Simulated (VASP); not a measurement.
A run of VASP 6.6.1:

The input INCAR:

```
PREC = Accurate
ENCUT = 600
EDIFF = 1E-6
ISMEAR = -1
SIGMA = 0.27211386245988
LREAL = F
LASPH = T
NELM = 200
ALGO = Normal
ISIF = 2
LWAVE = F
LCHARG = F
LNONCOLLINEAR = T
MAGMOM = 0 0 2 0.894 0 1.789
LORBIT = 11
LMAXMIX = 4
GGA = PE
NBANDS = 28
GGA_COMPAT = F
```

The input KPOINTS:

```
regular mesh
0
Gamma
  2 2 2
```

File POSCAR:

```
Fe
1.0
    2.8660000000      0.0000000000      0.0000000000
    0.0000000000      2.8660000000      0.0000000000
    0.0000000000      0.0000000000      2.8660000000
Fe
2
Direct
   -0.0034891835      0.0000000000      0.0000000000
    0.5200000000      0.5000000000      0.5000000000
```

Potentials or basis: VASP PAW PBE potentials, release 64 (Fe).

The run is started by

```bash
$ cat potpaw_PBE.64/Fe/POTCAR > POTCAR
$ mpirun -np 1 vasp_ncl > vasp.out
```

Hardware: 1 thread of AMD EPYC 7571 (shared host).

Question: How long does it take, and how much memory?

Answer: Run time: 120 s on 1 thread of AMD EPYC 7571 (shared host), peak memory 0.16 GiB. Counts: scf iterations 41, k points 8.
